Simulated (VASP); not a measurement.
# ScBBr6 (P4/mnc) in VASP: further runs

Runs on ScBBr6. Level: PBE. Tasks: single point.

All numbers are computed with VASP 6.6.1; they aren't measurements. Logs are shortened: lines on timing, memory, paths and dates and some standing lists are left out, and cuts for length are marked.

## Step 1: The cell of the first run

It takes space group P4/mnc (No. 128, tetragonal). Conventional cell: a = 6.859 Å, b = 6.859 Å, c = 9.700 Å, α = 90.00°, β = 90.00°, γ = 90.00°. Within 3.3 Å of Sc (site symmetry 4/m) lie 6 Br at 2.47 Å. B (site symmetry 4/m) has 6 Br at 2.38 to 2.39 Å within 3.1 Å. Br (site symmetry m) has 1 B at 2.39 Å and 1 Sc at 2.47 Å within 3.2 Å. Br (site symmetry 4) has 1 B at 2.38 Å and 1 Sc at 2.47 Å within 3.1 Å.

## Step 2: Single point, PBE

Input file INCAR:

```
ALGO = Normal
EDIFF = 1E-6
ENCUT = 520
GGA = PE
ISIF = 2
ISMEAR = 0
LASPH = True
LCHARG = False
LREAL = Auto
LWAVE = False
NBANDS = 70
NELM = 100
PREC = Accurate
SIGMA = 0.1
```

Input file KPOINTS:

```
k-points
0
Gamma
  4 4 2
```

Input file POSCAR:

```
ScBBr6
1.0
    6.8589357800      0.0000000000      0.0000000000
    0.0000000000      6.8589357800      0.0000000000
    0.0000000000      0.0000000000      9.7000000000
Sc B Br
2 2 12
Direct
    0.5000000000      0.5000000000      0.5000000000
    0.0000000000      0.0000000000      0.0000000000
    0.5000000000      0.5000000000      0.0000000000
    0.0000000000      0.0000000000      0.5000000000
    0.7349947300      0.7738100600      0.5000000000
    0.2261899400      0.7349947300      0.5000000000
    0.5000000000      0.5000000000      0.7544024000
    0.7261899400      0.7650052700      0.0000000000
    0.2349947300      0.7261899400      0.0000000000
    0.5000000000      0.5000000000      0.2455976000
    0.2650052700      0.2261899400      0.5000000000
    0.7738100600      0.2650052700      0.5000000000
    0.0000000000      0.0000000000      0.7455976000
    0.2738100600      0.2349947300      0.0000000000
    0.7650052700      0.2738100600      0.0000000000
    0.0000000000      0.0000000000      0.2544024000
```

Potentials or basis: VASP PAW PBE potentials, release 64 (Sc_sv, B, Br).

The run is started by

```console
cat potpaw_PBE.64/Sc_sv/POTCAR potpaw_PBE.64/B/POTCAR potpaw_PBE.64/Br/POTCAR > POTCAR
mpirun -np 1 vasp_std > vasp.out
```

OUTCAR:

```text
EDIFF = 1E-6
   ENCUT = 520
   GGA = PE
   ISIF = 2
   ISMEAR = 0
   LASPH = True
   LREAL = Auto
   NELM = 100
   PREC = Accurate

 ion  position               nearest neighbor table
   1  0.500  0.500  0.500-  10 2.47   7 2.47   5 2.47   6 2.47  11 2.47  12 2.47
   2  0.000  0.000  0.000-  16 2.47  13 2.47   8 2.47  14 2.47  15 2.47   9 2.47
   3  0.500  0.500  0.000-   7 2.38  10 2.38   9 2.39   8 2.39  14 2.39  15 2.39
   4  0.000  0.000  0.500-  13 2.38  16 2.38  11 2.39  12 2.39   5 2.39   6 2.39
   5  0.735  0.774  0.500-   4 2.39   1 2.47
   6  0.226  0.735  0.500-   4 2.39   1 2.47
   7  0.500  0.500  0.754-   3 2.38   1 2.47
   8  0.726  0.765  0.000-   3 2.39   2 2.47
   9  0.235  0.726  0.000-   3 2.39   2 2.47
  10  0.500  0.500  0.246-   3 2.38   1 2.47
  11  0.265  0.226  0.500-   4 2.39   1 2.47
  12  0.774  0.265  0.500-   4 2.39   1 2.47
  13  0.000  0.000  0.746-   4 2.38   2 2.47
  14  0.274  0.235  0.000-   3 2.39   2 2.47
  15  0.765  0.274  0.000-   3 2.39   2 2.47
  16  0.000  0.000  0.254-   4 2.38   2 2.47

  LATTYP: Found a simple tetragonal cell.
 ALAT       =     6.8589357800
 C/A-ratio  =     1.4142135619

  Lattice vectors:

 A1 = (   6.8589357800,   0.0000000000,   0.0000000000)
 A2 = (   0.0000000000,   6.8589357800,   0.0000000000)
 A3 = (   0.0000000000,   0.0000000000,   9.7000000000)

Analysis of symmetry for initial positions (statically):
=====================================================================
 Subroutine PRICEL returns:
 Original cell was already a primitive cell.

 Routine SETGRP: Setting up the symmetry group for a
 simple tetragonal supercell.

 Subroutine GETGRP returns: Found 16 space group operations
 (whereof  8 operations were pure point group operations)
 out of a pool of 16 trial point group operations.

The static configuration has the point symmetry C_4h.
 The point group associated with its full space group is D_4h.

Analysis of symmetry for dynamics (positions and initial velocities):
=====================================================================
 Subroutine PRICEL returns:
 Original cell was already a primitive cell.

 Routine SETGRP: Setting up the symmetry group for a
 simple tetragonal supercell.

 Subroutine GETGRP returns: Found 16 space group operations
 (whereof  8 operations were pure point group operations)
 out of a pool of 16 trial point group operations.

The dynamic configuration has the point symmetry C_4h.
 The point group associated with its full space group is D_4h.

 Subroutine INISYM returns: Found 16 space group operations
 (whereof  8 operations are pure point group operations),
 and found     1 'primitive' translations

----------------------------------------------------------------------------------------

                                     Primitive cell

  volume of cell :     456.3365

  direct lattice vectors                    reciprocal lattice vectors
     6.858935780  0.000000000  0.000000000     0.145795213  0.000000000  0.000000000
     0.000000000  6.858935780  0.000000000     0.000000000  0.145795213  0.000000000
     0.000000000  0.000000000  9.700000000     0.000000000  0.000000000  0.103092784

  length of vectors
     6.858935780  6.858935780  9.700000000     0.145795213  0.145795213  0.103092784

  position of ions in fractional coordinates (direct lattice)
     0.500000000  0.500000000  0.500000000
     0.000000000  0.000000000  0.000000000
     0.500000000  0.500000000  0.000000000
     0.000000000  0.000000000  0.500000000
     0.734994730  0.773810060  0.500000000
     0.226189940  0.734994730  0.500000000
[... 8 lines left out ...]
     0.765005270  0.273810060  0.000000000
     0.000000000  0.000000000  0.254402400

  ion indices of the primitive-cell ions
   primitive index   ion index
                 1           1
                 2           2
                 3           3
                 4           4
                 5           5
                 6           6
[... 8 lines left out ...]
                15          15
                16          16

----------------------------------------------------------------------------------------

 KPOINTS: k-points

Automatic generation of k-mesh.
 Grid dimensions read from file:
 generate k-points for:    4    4    2

 Generating k-lattice:

  Cartesian coordinates                     Fractional coordinates (reciprocal lattice)
     0.036448803  0.000000000  0.000000000     0.250000000  0.000000000  0.000000000
     0.000000000  0.036448803  0.000000000     0.000000000  0.250000000  0.000000000
     0.000000000  0.000000000  0.051546392     0.000000000  0.000000000  0.500000000

  Length of vectors
     0.036448803  0.036448803  0.051546392

  Shift w.r.t. Gamma in fractional coordinates (k-lattice)
     0.000000000  0.000000000  0.000000000

 Subroutine IBZKPT returns following result:
 ===========================================

 Found     12 irreducible k-points:

 Following reciprocal coordinates:
            Coordinates               Weight
  0.000000  0.000000  0.000000      1.000000
  0.250000  0.000000  0.000000      4.000000
  0.500000  0.000000  0.000000      2.000000
  0.250000  0.250000  0.000000      4.000000
  0.500000  0.250000  0.000000      4.000000
  0.500000  0.500000  0.000000      1.000000
  0.000000  0.000000  0.500000      1.000000
  0.250000  0.000000  0.500000      4.000000
  0.500000  0.000000  0.500000      2.000000
  0.250000  0.250000  0.500000      4.000000
  0.500000  0.250000  0.500000      4.000000
  0.500000  0.500000  0.500000      1.000000
   k-points           NKPTS =     12   k-points in BZ     NKDIM =     12   number of bands    NBANDS=     70
   number of dos      NEDOS =    301   number of ions     NIONS =     16
   total plane-waves  NPLWV = 209952
   dimension x,y,z NGX =    54 NGY =   54 NGZ =   72
   dimension x,y,z NGXF=   108 NGYF=  108 NGZF=  144
   ions per type =               2   2  12
   NGX,Y,Z   is equivalent  to a cutoff of  13.09, 13.09, 12.34 a.u.
   NGXF,Y,Z  is equivalent  to a cutoff of  26.18, 26.18, 24.68 a.u.
 SYSTEM =  unknown system
   PREC   = accura    normal or accurate (medium, high low for compatibility)
   ISTART =      0    job   : 0-new  1-cont  2-samecut
   ICHARG =      2    charge: 1-file 2-atom 10-const
   ISPIN  =      1    spin polarized calculation?
   LNONCOLLINEAR =      F non collinear calculations
   LSORBIT =      F    spin-orbit coupling
   LASPH  =      T    aspherical Exc in radial PAW
   ENCUT  =  520.0 eV  38.22 Ry    6.18 a.u.  12.75 12.75 18.04*2*pi/ulx,y,z
   NELM   =    100;   NELMIN=  2; NELMDL= -5     # of ELM steps
   EDIFF  = 0.1E-05   stopping-criterion for ELM
   LREAL  =      T    real-space projection
   EDIFFG = 0.1E-04   stopping-criterion for IOM
   NSW    =      0    number of steps for IOM
   IBRION =     -1    ionic relax: 0-MD 1-quasi-New 2-CG
   NFREE  =      0    steps in history (QN), initial steepest desc. (CG)
   ISIF   =      2    stress and relaxation
   ISYM   =      2    0-nonsym 1-usesym 2-fastsym
   POTIM  = 0.5000    time-step for ionic-motion
   TEBEG  =    0.0;   TEEND  =   0.0 temperature during run
   PSTRESS=    0.0 pullay stress
   NELECT =     112.0000    total number of electrons
   NUPDOWN=      -1.0000    fix difference up-down
   EMIN   =  10.00;   EMAX   =-10.00  energy-range for DOS
   EFERMI =   0.00;   METHOD = LEGACY
   ISMEAR =     0;   SIGMA  =   0.10  broadening in eV -4-tet -1-fermi 0-gaus
   EFERMI_NEDOS =   21; number of points for ismear=-14 and -15
   IALGO  =     38    algorithm
   IMIX   =      4    mixing-type and parameters
     AMIX     =   0.40;   BMIX     =  1.00
     AMIX_MAG =   1.60;   BMIX_MAG =  1.00
  volume/ion in A,a.u.               =      28.52       192.47
  Fermi-wavevector in a.u.,A,eV,Ry     =   1.024989  1.936948 14.294307  1.050602
  Thomas-Fermi vector in A             =   2.158805
   LORBIT       =      0    0 simple, 1 ext, 2 COOP (PROOUT), +10 PAW based schemes
   GGA     = PE    functional components
   LHFCALC =     F    Hartree Fock is set to
   AEXX    =    0.0000 exact exchange contribution
   IVDW    =     0    specifies the selected vdW correction
   LEPSILON=     F    determine dielectric tensor
   LRPA    =     F    only Hartree local field effects (RPA)
 non-spin polarized calculation
 Gauss-broadening in eV      SIGMA  =   0.10
  energy-cutoff  :      520.00
  volume of cell :      456.34
 maximum number of plane-waves:     12360
 NGX is ok and might be reduce to    54

 number of electron     112.0000008 magnetization

 Free energy of the ion-electron system (eV)
  ---------------------------------------------------
  ext. energy  EPLUGINS =         0.00000000
  ---------------------------------------------------
  free energy    TOTEN  =       -51.14185722 eV

  energy without entropy =      -51.12864161  energy(sigma->0) =      -51.13524942

 E-fermi :   0.6386     XC(G=0):  -8.0947

 val. band max:        0.5948854687   @ k =   0.0000   0.0000   0.0000
 cond. band min:       0.7567231058   @ k =   0.0000   0.0000   0.0000
 fundamental gap:      0.1618376371
 Fermi energy:         0.6386002199

 k-point     1 :       0.0000    0.0000    0.0000
  band No.  band energies     occupation
      1     -48.6066      2.00000
      2     -48.6066      2.00000
      3     -27.3405      2.00000
      4     -27.3405      2.00000
      5     -27.3335      2.00000
      6     -27.3335      2.00000
[... 60 lines left out ...]
     67       4.2146      0.00000
     68       4.5112      0.00000

 k-point     2 :       0.2500    0.0000    0.0000
  band No.  band energies     occupation
      1     -48.6066      2.00000
      2     -48.6066      2.00000
      3     -27.3405      2.00000
      4     -27.3405      2.00000
      5     -27.3335      2.00000
      6     -27.3335      2.00000
[... 699 lines left out ...]
     67       3.9010      0.00000
     68       3.9010      0.00000

 k-point    12 :       0.5000    0.5000    0.5000
  band No.  band energies     occupation
      1     -48.6066      2.00000
      2     -48.6066      2.00000
      3     -27.3405      2.00000
      4     -27.3405      2.00000
      5     -27.3335      2.00000
      6     -27.3335      2.00000
[... 60 lines left out ...]
     67       4.6540      0.00000
     68       4.6540      0.00000
 [bands above 68 left out]

------------------------ aborting loop because EDIFF is reached ----------------------------------------

  FORCE on cell =-STRESS in cart. coord.  units (eV):
  Direction    XX          YY          ZZ          XY          YZ          ZX
  --------------------------------------------------------------------------------------
  -------------------------------------------------------------------------------------
  Total       13.5096897     13.5096897     14.5285767      0.0000000     -0.0000000     -0.0000000
  in kB       47.4319249     47.4319249     51.0091920      0.0000000     -0.0000000     -0.0000000
  external PRESSURE =      48.6243473 kB  Pullay stress =       0.0000000 kB

 VOLUME and BASIS-vectors are now :
 -----------------------------------------------------------------------------
  energy-cutoff  :      520.00
  volume of cell :      456.34
      direct lattice vectors                 reciprocal lattice vectors
     6.858935780  0.000000000  0.000000000     0.145795213  0.000000000  0.000000000
     0.000000000  6.858935780  0.000000000     0.000000000  0.145795213  0.000000000
     0.000000000  0.000000000  9.700000000     0.000000000  0.000000000  0.103092784

 POSITION                                       TOTAL-FORCE (eV/Angst)
 -----------------------------------------------------------------------------------
      3.42947      3.42947      4.85000        -0.000000      0.000000     -0.000000
      0.00000      0.00000      0.00000        -0.000000      0.000000     -0.000000
      3.42947      3.42947      0.00000        -0.000000      0.000000     -0.000000
      0.00000      0.00000      4.85000        -0.000000      0.000000     -0.000000
      5.04128      5.30751      4.85000         1.128882      1.564731     -0.000000
      1.55142      5.04128      4.85000        -1.564731      1.128882     -0.000000
[... 8 lines left out ...]
      5.24712      1.87805      0.00000        -1.128882      1.564731     -0.000000
      0.00000      0.00000      2.46770        -0.000000      0.000000      1.963534
 -----------------------------------------------------------------------------------
    total drift:                               -0.000000      0.000000      0.000000

  FREE ENERGIE OF THE ION-ELECTRON SYSTEM (eV)
  ---------------------------------------------------
  free  energy   TOTEN  =       -51.1418572209 eV

  energy  without entropy=      -51.1286416146  energy(sigma->0) =      -51.13524942
```

It took 5.9 min on 1 thread of Intel Xeon 6975P-C (Granite Rapids), shared host; peak memory 0.6 GiB.

Results:

* Free energy: -51.1419 eV
* Pressure: 4.9 GPa
* Largest force: 1.964 eV/Å
* Band gap on the k mesh: zero (bands 56 and 57 overlap by 0.02 eV)

Forces on the atoms (eV/Å):
```
Sc   0.000  0.000  0.000
Sc   0.000  0.000  0.000
B    0.000  0.000  0.000
B    0.000  0.000  0.000
Br   1.129  1.565  0.000
Br  -1.565  1.129  0.000
Br   0.000  0.000  1.964
Br  -1.565 -1.129  0.000
Br   1.129 -1.565  0.000
Br   0.000  0.000 -1.964
Br  -1.129 -1.565  0.000
Br   1.565 -1.129  0.000
Br   0.000  0.000 -1.964
Br   1.565  1.129  0.000
Br  -1.129  1.565  0.000
Br   0.000  0.000  1.964
```

Caveat: the cell stands under pressure; semilocal functionals underestimate gaps, and a narrow one can read as zero; forces of over 1 eV/Å act on the atoms, so gaps and moduli don't describe the material at rest.

## Step 3: Single point, PBE

This run uses another cell than the first one, of 35.76 Å³/atom.

Input file INCAR:

```
SYSTEM = ScBBr6
ALGO = Normal ; EDIFF = 1E-6
ENCUT = 520 ; GGA = PE
ISIF = 2 ; ISMEAR = 0
LASPH = .True. ; LCHARG = .False.
LREAL = Auto ; LWAVE = .False.
NBANDS = 70 ; NELM = 100
PREC = Accurate ; SIGMA = 0.1
```

Input file KPOINTS:

```
k-points
0
Gamma
  4 4 2
  0 0 0
```

Input file POSCAR:

```
ScBBr6
1.0
    6.8075218572      0.0000000000      0.0000000000
    0.0000000000      6.8075218572      0.0000000000
    0.0000000000      0.0000000000     12.3477675369
Sc B Br
2 2 12
Direct
    0.5000000000      0.5000000000      0.5000000000
    0.0000000000      0.0000000000      0.0000000000
    0.5000000000      0.5000000000      0.0000000000
    0.0000000000      0.0000000000      0.5000000000
    0.7145724397      0.8650378564      0.5000000000
    0.1349621436      0.7145724397      0.5000000000
    0.5000000000      0.5000000000      0.7009623759
    0.6349621436      0.7854275603      0.0000000000
    0.2145724397      0.6349621436      0.0000000000
    0.5000000000      0.5000000000      0.2990376241
    0.2854275603      0.1349621436      0.5000000000
    0.8650378564      0.2854275603      0.5000000000
    0.0000000000      0.0000000000      0.7990376241
    0.3650378564      0.2145724397      0.0000000000
    0.7854275603      0.3650378564      0.0000000000
    0.0000000000      0.0000000000      0.2009623759
```

Potentials or basis: VASP PAW PBE potentials, release 64 (Sc_sv, B, Br).

The run is started by

```console
cat potpaw_PBE.64/Sc_sv/POTCAR potpaw_PBE.64/B/POTCAR potpaw_PBE.64/Br/POTCAR > POTCAR
mpirun -np 1 vasp_std > vasp.out
```

It took 8.4 min on 1 thread of Intel Xeon 6975P-C (Granite Rapids), shared host; peak memory 0.74 GiB.

Results (log left out):

```yaml
Free_energy: -54.6572 eV
Pressure: 0.0 GPa
Largest_force: 0.015 eV/Å
Band_gap_on_the_k_mesh: 1.19 eV (least direct gap 1.50 eV)
```

Forces in eV/Å, atoms in the order of the input:
```
Sc   0.000  0.000  0.000
Sc   0.000  0.000  0.000
B    0.000  0.000  0.000
B    0.000  0.000  0.000
Br   0.012  0.000  0.000
Br   0.000  0.012  0.000
Br   0.000  0.000 -0.015
Br   0.000 -0.012  0.000
Br   0.012  0.000  0.000
Br   0.000  0.000  0.015
Br  -0.012  0.000  0.000
Br   0.000 -0.012  0.000
Br   0.000  0.000  0.015
Br   0.000  0.012  0.000
Br  -0.012  0.000  0.000
Br   0.000  0.000 -0.015
```

Levels at points of the mesh, in eV from the valence-band top:
| k point | band 53 | band 54 | band 55 | band 56 | band 57 | band 58 | band 59 | band 60 |
| --- | --- | --- | --- | --- | --- | --- | --- | --- |
| (0.00, 0.00, 0.00) | -0.38 | -0.38 | -0.27 | -0.27 | 1.80 | 1.80 | 2.21 | 2.41 |
| (0.50, 0.00, 0.00) | -0.30 | -0.30 | -0.02 | -0.02 | 2.28 | 2.28 | 2.38 | 2.38 |
| (0.50, 0.50, 0.00) | -0.31 | -0.31 | -0.31 | -0.31 | 1.19 | 1.19 | 2.56 | 2.56 |
| (0.00, 0.00, 0.50) | -0.31 | -0.31 | -0.31 | -0.31 | 1.81 | 1.81 | 2.27 | 2.27 |
| (0.50, 0.00, 0.50) | -0.32 | -0.32 | 0.00 | 0.00 | 2.28 | 2.28 | 2.33 | 2.33 |
| (0.50, 0.50, 0.50) | -0.42 | -0.42 | -0.31 | -0.31 | 1.20 | 1.20 | 2.51 | 2.51 |

The gap in the log of VASP goes by the Fermi energy; the results here count the filled bands.